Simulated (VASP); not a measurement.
# Ni (Fm-3m) in VASP: notebook

The runs below take Ni through single point, relaxation of cell and atoms, with PBE.

Program: VASP 6.6.1. These are calculated values, not measurements. Logs are shortened: lines on timing, memory, paths and dates and some standing lists are left out, and cuts for length are marked.

## 1. The cell of the first run

Symmetry: Fm-3m, No. 225, cubic system. Conventional cell: a = 3.512 Å, b = 3.512 Å, c = 3.512 Å, α = 90.00°, β = 90.00°, γ = 90.00°. Within 3.3 Å of Ni (site symmetry m-3m) lie 12 Ni at 2.48 Å.

## 2. Single point, PBE

INCAR

```
SYSTEM = Ni
ALGO = Normal
EDIFF = 1E-6
ENCUT = 520
GGA = PE
ISIF = 2
ISMEAR = 0
LASPH = .TRUE.
LCHARG = .TRUE.
LELF = .TRUE.
LREAL = .FALSE.
LVHAR = .TRUE.
LWAVE = .FALSE.
NBANDS = 11
NELM = 80
PREC = Accurate
SIGMA = 0.1
```

KPOINTS

```
k-points
0
G
  26 26 26
  0 0 0
```

POSCAR

```
Ni
1.0
    0.0000000000      1.7558170845      1.7558170845
    1.7558170845      0.0000000000      1.7558170845
    1.7558170845      1.7558170845      0.0000000000
Ni
1
Direct
    0.0000000000      0.0000000000      0.0000000000
```

Potentials or basis: VASP PAW PBE potentials, release 64 (Ni).

Launch:

```console
cat potpaw_PBE.64/Ni/POTCAR > POTCAR
mpirun -np 1 vasp_std > vasp.out
```

OUTCAR:

```text
SYSTEM = Ni
   EDIFF = 1E-6
   ENCUT = 520
   GGA = PE
   ISIF = 2
   ISMEAR = 0
   LASPH = .TRUE.
   LREAL = .FALSE.
   NELM = 80
   PREC = Accurate

 ion  position               nearest neighbor table
   1  0.000  0.000  0.000-

  LATTYP: Found a face centered cubic cell.
 ALAT       =     3.5116341690

  Lattice vectors:

 A1 = (   0.0000000000,   1.7558170845,   1.7558170845)
 A2 = (   1.7558170845,   0.0000000000,   1.7558170845)
 A3 = (   1.7558170845,   1.7558170845,   0.0000000000)

Analysis of symmetry for initial positions (statically):
=====================================================================
 Subroutine PRICEL returns:
 Original cell was already a primitive cell.

 Routine SETGRP: Setting up the symmetry group for a
 face centered cubic supercell.

 Subroutine GETGRP returns: Found 48 space group operations
 (whereof 48 operations were pure point group operations)
 out of a pool of 48 trial point group operations.

The static configuration has the point symmetry O_h .

Analysis of symmetry for dynamics (positions and initial velocities):
=====================================================================
 Subroutine PRICEL returns:
 Original cell was already a primitive cell.

 Routine SETGRP: Setting up the symmetry group for a
 face centered cubic supercell.

 Subroutine GETGRP returns: Found 48 space group operations
 (whereof 48 operations were pure point group operations)
 out of a pool of 48 trial point group operations.

The dynamic configuration has the point symmetry O_h .

 Subroutine INISYM returns: Found 48 space group operations
 (whereof 48 operations are pure point group operations),
 and found     1 'primitive' translations

----------------------------------------------------------------------------------------

                                     Primitive cell

  volume of cell :      10.8260

  direct lattice vectors                    reciprocal lattice vectors
     0.000000000  1.755817085  1.755817085    -0.284767704  0.284767704  0.284767704
     1.755817085  0.000000000  1.755817085     0.284767704 -0.284767704  0.284767704
     1.755817085  1.755817085  0.000000000     0.284767704  0.284767704 -0.284767704

  length of vectors
     2.483100334  2.483100334  2.483100334     0.493232132  0.493232132  0.493232132

  position of ions in fractional coordinates (direct lattice)
     0.000000000  0.000000000  0.000000000
[... 65 lines left out ...]
   NGXF,Y,Z  is equivalent  to a cutoff of  24.10, 24.10, 24.10 a.u.
 SYSTEM =  Ni
   PREC   = accura    normal or accurate (medium, high low for compatibility)
   ISTART =      0    job   : 0-new  1-cont  2-samecut
   ICHARG =      2    charge: 1-file 2-atom 10-const
   ISPIN  =      1    spin polarized calculation?
   LNONCOLLINEAR =      F non collinear calculations
   LSORBIT =      F    spin-orbit coupling
   LASPH  =      T    aspherical Exc in radial PAW
   ENCUT  =  520.0 eV  38.22 Ry    6.18 a.u.   4.62  4.62  4.62*2*pi/ulx,y,z
   NELM   =     80;   NELMIN=  2; NELMDL= -5     # of ELM steps
   EDIFF  = 0.1E-05   stopping-criterion for ELM
   LREAL  =      F    real-space projection
   EDIFFG = 0.1E-04   stopping-criterion for IOM
   NSW    =      0    number of steps for IOM
   IBRION =     -1    ionic relax: 0-MD 1-quasi-New 2-CG
   NFREE  =      0    steps in history (QN), initial steepest desc. (CG)
   ISIF   =      2    stress and relaxation
   ISYM   =      2    0-nonsym 1-usesym 2-fastsym
   POTIM  = 0.5000    time-step for ionic-motion
   TEBEG  =    0.0;   TEEND  =   0.0 temperature during run
   PSTRESS=    0.0 pullay stress
   NELECT =      10.0000    total number of electrons
   NUPDOWN=      -1.0000    fix difference up-down
   EMIN   =  10.00;   EMAX   =-10.00  energy-range for DOS
[... 5 lines left out ...]
     AMIX     =   0.40;   BMIX     =  1.00
     AMIX_MAG =   1.60;   BMIX_MAG =  1.00
  volume/ion in A,a.u.               =      10.83        73.06
  Fermi-wavevector in a.u.,A,eV,Ry     =   1.594357  3.012898 34.585658  2.541974
  Thomas-Fermi vector in A             =   2.692444
   LORBIT       =      0    0 simple, 1 ext, 2 COOP (PROOUT), +10 PAW based schemes
   GGA     = PE    functional components
   LHFCALC =     F    Hartree Fock is set to
[... 5 lines left out ...]
 Gauss-broadening in eV      SIGMA  =   0.10
  energy-cutoff  :      520.00
  volume of cell :       10.83
 maximum number of plane-waves:       305
   NGX =  9   NGY =  9   NGZ =  9

 number of electron      10.0000013 magnetization

 Free energy of the ion-electron system (eV)
  ---------------------------------------------------
  ext. energy  EPLUGINS =         0.00000000
  ---------------------------------------------------
  free energy    TOTEN  =        -5.42266447 eV

  energy without entropy =       -5.40369233  energy(sigma->0) =       -5.41317840

 E-fermi :   9.2566     XC(G=0): -13.2829

 val. band max:        9.2557890859   @ k =   0.4615   0.1154   0.0000
 cond. band min:       9.2567718802   @ k =   0.4231   0.2692   0.0000
 fundamental gap:      0.0009827942
 Fermi energy:         9.2566009834

 k-point     1 :       0.0000    0.0000    0.0000
  band No.  band energies     occupation
      1       0.3844      2.00000
      2       7.3986      2.00000
      3       7.3986      2.00000
      4       7.3986      2.00000
      5       8.5039      2.00000
      6       8.5039      2.00000
      7      33.1305      0.00000
      8      37.1032      0.00000
      9      37.1032      0.00000
     10      37.1032      0.00000
     11      40.1232      0.00000
[... 309 lines left out ...]
 k-point    24 :       0.3846    0.0385    0.0000
  band No.  band energies     occupation
      1       4.3822      2.00000
      2       7.4162      2.00000
      3       7.4751      2.00000
      4       7.5494      2.00000
      5       9.0572      1.99520
      6       9.0816      1.98667
      7      18.5274      0.00000
      8      31.8711      0.00000
      9      33.2536      0.00000
     10      35.0419      0.00000
     11      37.7280      0.00000

 [... further k-points ...]
[... 5 lines left out ...]
  --------------------------------------------------------------------------------------
  -------------------------------------------------------------------------------------
  Total        0.0003796      0.0003796      0.0003796      0.0000000      0.0000000      0.0000000
  in kB        0.0561767      0.0561767      0.0561767      0.0000000      0.0000000      0.0000000
  external PRESSURE =       0.0561767 kB  Pullay stress =       0.0000000 kB

 VOLUME and BASIS-vectors are now :
 -----------------------------------------------------------------------------
  energy-cutoff  :      520.00
  volume of cell :       10.83
      direct lattice vectors                 reciprocal lattice vectors
     0.000000000  1.755817085  1.755817085    -0.284767704  0.284767704  0.284767704
     1.755817085  0.000000000  1.755817085     0.284767704 -0.284767704  0.284767704
     1.755817085  1.755817085  0.000000000     0.284767704  0.284767704 -0.284767704

 POSITION                                       TOTAL-FORCE (eV/Angst)
 -----------------------------------------------------------------------------------
      0.00000      0.00000      0.00000         0.000000      0.000000      0.000000
 -----------------------------------------------------------------------------------
    total drift:                                0.000000     -0.000000     -0.000000

  FREE ENERGIE OF THE ION-ELECTRON SYSTEM (eV)
  ---------------------------------------------------
  free  energy   TOTEN  =        -5.4226644737 eV

  energy  without entropy=       -5.4036923256  energy(sigma->0) =       -5.41317840
```

OSZICAR:

```text
N       E                     dE             d eps       ncg     rms          rms(c)
DAV:   1     0.288404981811E+02    0.28840E+02   -0.49192E+03 11571   0.124E+03
DAV:   2    -0.554004431953E+01   -0.34381E+02   -0.32564E+02 11641   0.172E+02
DAV:   3    -0.646126442538E+01   -0.92122E+00   -0.91272E+00 12675   0.329E+01
DAV:   4    -0.646884643413E+01   -0.75820E-02   -0.75797E-02 12518   0.266E+00
DAV:   5    -0.646900749779E+01   -0.16106E-03   -0.16106E-03 12949   0.371E-01    0.975E+00
DAV:   6    -0.578346314965E+01    0.68554E+00   -0.15436E+01 13524   0.547E+01    0.588E+00
DAV:   7    -0.544098572779E+01    0.34248E+00   -0.27784E+00 13432   0.215E+01    0.170E+00
DAV:   8    -0.542451432715E+01    0.16471E-01   -0.23781E-02 15954   0.149E+00    0.486E-01
DAV:   9    -0.542265077236E+01    0.18636E-02   -0.25667E-03 16693   0.358E-01    0.778E-02
DAV:  10    -0.542266709127E+01   -0.16319E-04   -0.18886E-05 11911   0.482E-02    0.346E-02
DAV:  11    -0.542266441657E+01    0.26747E-05   -0.85647E-07  9393   0.131E-02    0.275E-03
DAV:  12    -0.542266447367E+01   -0.57093E-07   -0.59730E-08  6149   0.233E-03
   1 F= -.54226645E+01 E0= -.54131784E+01  d E =-.189721E-01
```

Run time: 27 s. Hardware: 1 thread of Intel Xeon 6975P-C (Granite Rapids), shared host; peak memory 0.17 GiB.

What came out:

```yaml
Free_energy: -5.4227 eV
Pressure: 0.0 GPa
Band_gap_on_the_k_mesh: zero (band 5 reaches 9.43 eV, above the bottom of band 6 at 8.46 eV)
```

Levels at points of the mesh, in eV from the Fermi level:
| k point | band 2 | band 3 | band 4 | band 5 | band 6 | band 7 | band 8 | band 9 |
| --- | --- | --- | --- | --- | --- | --- | --- | --- |
| (0.00, 0.00, 0.00) | -1.86 | -1.86 | -1.86 | -0.75 | -0.75 | 23.87 | 27.85 | 27.85 |
| (0.50, 0.00, 0.00) | -1.90 | -1.90 | -0.14 | -0.01 | -0.01 | 6.11 | 22.37 | 25.00 |
| (0.50, 0.50, 0.00) | -3.70 | -0.03 | 0.17 | 0.17 | 2.62 | 9.58 | 15.07 | 15.07 |

Caveat: the run has no spin polarisation. Spin polarisation is off, so any magnetic state and its effect on volume and gap are missing.

## 3. Single point, PBE

INCAR

```
PREC = Accurate ; ENCUT = 520
EDIFF = 1E-7 ; ISMEAR = 0
SIGMA = 0.1 ; LREAL = False
LASPH = True ; NELM = 80
ALGO = Normal ; ISIF = 2
LWAVE = False ; LCHARG = False
GGA = PE ; NBANDS = 11
```

KPOINTS

```
regular mesh
0
Gamma
  26 26 26
```

POSCAR

```
Ni
1.0
    0.0000000000      1.7558102346      1.7558102346
    1.7558102346      0.0000000000      1.7558102346
    1.7558102346      1.7558102346      0.0000000000
Ni
1
Direct
    0.5000000000      0.5000000000      0.5000000000
```

Potentials or basis: VASP PAW PBE potentials, release 64 (Ni).

Launch:

```console
cat potpaw_PBE.64/Ni/POTCAR > POTCAR
mpirun -np 1 vasp_std > vasp.out
```

Wall time 39 s (1 thread of Intel Xeon Platinum 8375C at 2.90GHz (Ice Lake), shared host); peak memory 0.17 GiB.

The run converged. Its results:

```
Free energy            : -5.4227 eV
Pressure               : 0.0 GPa
Band gap on the k mesh : zero (band 5 reaches 9.43 eV, above the bottom of band 6 at 8.46 eV)
```

Levels at points of the mesh, in eV from the Fermi level:
```tsv
k point	band 3	band 4	band 5	band 6	band 7	band 8
(0.00, 0.00, 0.00)	-1.86	-1.86	-0.75	-0.75	23.87	27.85
(0.50, 0.00, 0.00)	-1.90	-0.14	-0.01	-0.01	6.11	22.37
(0.50, 0.50, 0.00)	-0.03	0.17	0.17	2.62	9.58	15.07
```

Caveat: the run has no spin polarisation. Spin polarisation is off, so any magnetic state and its effect on volume and gap are missing.

## 4. Single point, PBE

INCAR

```
SYSTEM = Ni
ALGO = Normal
EDIFF = 1E-7
ENCUT = 520
GGA = PE
ISIF = 2
ISMEAR = 0
LASPH = .True.
LCHARG = .True.
LELF = .True.
LREAL = .False.
LVHAR = .True.
LWAVE = .False.
NBANDS = 11
NELM = 80
PREC = Accurate
SIGMA = 0.1
```

KPOINTS

```
k-points
0
Gamma
  26 26 26
  0 0 0
```

POSCAR

```
Ni
1.0
    0.0000000000      1.7557308642      1.7557308642
    1.7557308642      0.0000000000      1.7557308642
    1.7557308642      1.7557308642      0.0000000000
Ni
1
Direct
    0.5000000000      0.5000000000      0.5000000000
```

Launch:

```console
cat potpaw_PBE.64/Ni/POTCAR > POTCAR
mpirun -np 1 vasp_std > vasp.out
```

It took 28 s on 1 thread of Intel Xeon Platinum 8488C (Sapphire Rapids), shared host; peak memory 0.17 GiB.

The run converged. Its results:

- Free energy: -5.4227 eV
- Pressure: 0.0 GPa
- Band gap on the k mesh: zero (band 5 reaches 9.43 eV, above the bottom of band 6 at 8.46 eV)

Levels at points of the mesh, in eV from the Fermi level:
```tsv
k point	band 3	band 4	band 5	band 6	band 7	band 8
(0.00, 0.00, 0.00)	-1.86	-1.86	-0.75	-0.75	23.88	27.85
(0.50, 0.00, 0.00)	-1.91	-0.14	-0.01	-0.01	6.11	22.37
(0.50, 0.50, 0.00)	-0.03	0.17	0.17	2.62	9.59	15.07
```

Caveat: the run has no spin polarisation. Spin polarisation is off, so any magnetic state and its effect on volume and gap are missing.

## 5. Relaxation of cell and atoms, PBE

INCAR

```
SYSTEM = Ni
ALGO = Normal ; EDIFF = 1E-6
EDIFFG = -0.01 ; ENCUT = 600
GGA = PE ; IBRION = 2
ISIF = 3 ; ISMEAR = 0
LASPH = .True. ; LCHARG = .False.
LREAL = .False. ; LWAVE = .False.
NELM = 60 ; NSW = 100
PREC = Accurate ; SIGMA = 0.1
```

KPOINTS is that of step 4.

POSCAR

```
Ni
1.0
    0.0000000000      1.7556472368      1.7556472368
    1.7556472368      0.0000000000      1.7556472368
    1.7556472368      1.7556472368      0.0000000000
Ni
1
Direct
    0.5000000000      0.5000000000      0.5000000000
```

Launch:

```console
cat potpaw_PBE.64/Ni/POTCAR > POTCAR
mpirun -np 1 vasp_std > vasp.out
```

It took 90 s on 1 thread of AMD EPYC 7R13, shared host; peak memory 0.15 GiB.

The run converged. Its results:

```
Free energy             : -5.4224 eV
Pressure after relaxing : 0.0 GPa
Band gap on the k mesh  : zero (band 5 reaches 9.44 eV, above the bottom of band 6 at 8.46 eV)
```

Final structure:
```xyz
1
Lattice="0.0000 1.7556 1.7556 1.7556 0.0000 1.7556 1.7556 1.7556 0.0000" Properties=species:S:1:pos:R:3 pbc="T T T"
Ni    1.7556    1.7556    1.7556
```

Levels at points of the mesh, in eV from the Fermi level:
```
           k point  band 1  band 2  band 3  band 4  band 5  band 6  band 7  band 8  band 9
(0.00, 0.00, 0.00)   -8.87   -1.86   -1.86   -1.86   -0.75   -0.75   23.88   27.85   27.85
(0.50, 0.00, 0.00)   -4.44   -1.91   -1.91   -0.14   -0.01   -0.01    6.11   22.37   25.00
(0.50, 0.50, 0.00)   -4.30   -3.71   -0.03    0.17    0.17    2.62    9.59   15.07   15.07
```

Caveat: the relaxation stopped at its first step, so nothing moved; the run has no spin polarisation. Spin polarisation is off, so any magnetic state and its effect on volume and gap are missing.
